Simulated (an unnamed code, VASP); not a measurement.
## One calculation of BN, two programs

The input INCAR:

```
SYSTEM = BN
PREC     = Accurate       ! precision mode
ENCUT    = 520            ! plane-wave cutoff, eV
EDIFF    = 1E-7           ! SCF threshold, eV
ISMEAR   = 1              ! smearing method
SIGMA    = 0.05           ! smearing width, eV
LREAL    = .False.        ! projectors in reciprocal space
LASPH    = .True.         ! aspherical terms in the spheres
NELM     = 100            ! most SCF steps
ALGO     = Normal         ! electronic algorithm
ISIF     = 2              ! what is computed and relaxed
LWAVE    = .False.        ! write WAVECAR
LCHARG   = .False.        ! write CHGCAR
GGA      = PE             ! functional
IVDW     = 12             ! dispersion correction
NBANDS   = 16             ! bands
```

The input KPOINTS:

```
regular mesh
0
Gamma
  12 12 4
  0 0 0
```

POSCAR

```
BN
1.0
    2.5061127838      0.0000000000      0.0000000000
   -1.2530563919      2.1703573356      0.0000000000
    0.0000000000      0.0000000000      6.5923998870
B N
2 2
Direct
    0.0049070261      0.0098140521      0.5000000000
    0.3350651975      0.6701303949      0.0000000000
   -0.0013364800     -0.0026729601      0.0000000000
    0.6628795369      0.3257590738      0.5000000000
```

Input for the unnamed code:

```yaml
crystal:
  lattice:
    - [2.5061127838, 0.0, 0.0]
    - [-1.2530563919, 2.1703573356, 0.0]
    - [0.0, 0.0, 6.592399887]
  atoms:
    - { symbol: B, position: [0.0049070261, 0.0098140521, 0.5] }
    - { symbol: B, position: [0.3350651975, 0.6701303949, 0.0] }
    - { symbol: "N", position: [-0.00133648, -0.0026729601, 0.0] }
    - { symbol: "N", position: [0.6628795369, 0.3257590738, 0.5] }
basis:
  ecutwfc: 520.0
kpoints:
  mp_grid: { grid: [12, 12, 4] }
hamiltonian:
  xc: pbe
  dispersion: d3bj
scf:
  occupations: { method: methfessel_paxton, width: 0.05 }
output:
  forces: true
  stress: true
  eigenvalues: true
```

Change from the starting cell: mode 4 frozen in at +0.000 Å and mode 10 at +0.021 Å (largest displacements).

Alike in both runs: task single point; functional PBE; dispersion D3(BJ); k mesh 12 × 12 × 4; occupations methfessel-paxton of order 1, width 0.05 eV; no spin polarisation.

|  | VASP | unnamed code |
| --- | --- | --- |
| version | VASP 6.6.1 | unnamed code |
| potentials or method | VASP PAW PBE potentials, release 64 (B, N) | scalar-relativistic, plane waves, PAW |
| plane-wave cutoff (eV) | 520 | 520 |
| valence electrons in the cell | 16 | 16 |

|  | VASP | unnamed code | unnamed code less VASP |
| --- | --- | --- | --- |
| gap on the k mesh at the Fermi level (eV) | 4.29 | 4.30 | +0.006 |
| least direct gap on the mesh (eV) | 4.47 | 4.47 | +0.003 |
| pressure (GPa) | 0.4 | 0.3 | -0.04 |
| traceless stress, the component that is largest in VASP (GPa) | 2.97 | 2.87 | -0.101 |
| rms of the force components (eV/Å) | 0.635 | 0.637 | +0.0015 |

Atom by atom the forces differ by 0.001 eV/Å (rms over components).

Time and hardware:

|  | unnamed code | VASP |
| --- | --- | --- |
| wall time | 6.8 s | not given |
| run on | 1 thread | 1 core |
| processor | Arm Neoverse V1 | Intel Xeon 8259CL |
| launch command | `dft run input.yaml --threads 1 --pin off --max-ram 2048MiB --backend cpu --events-out ev --progress --plain --runs-dir out` | `mpirun -np 1 vasp_std > vasp.out` |

Each run was timed once on a shared host, so it is rough. A run may also have computed things that aren't shown. The unnamed code was a development build.
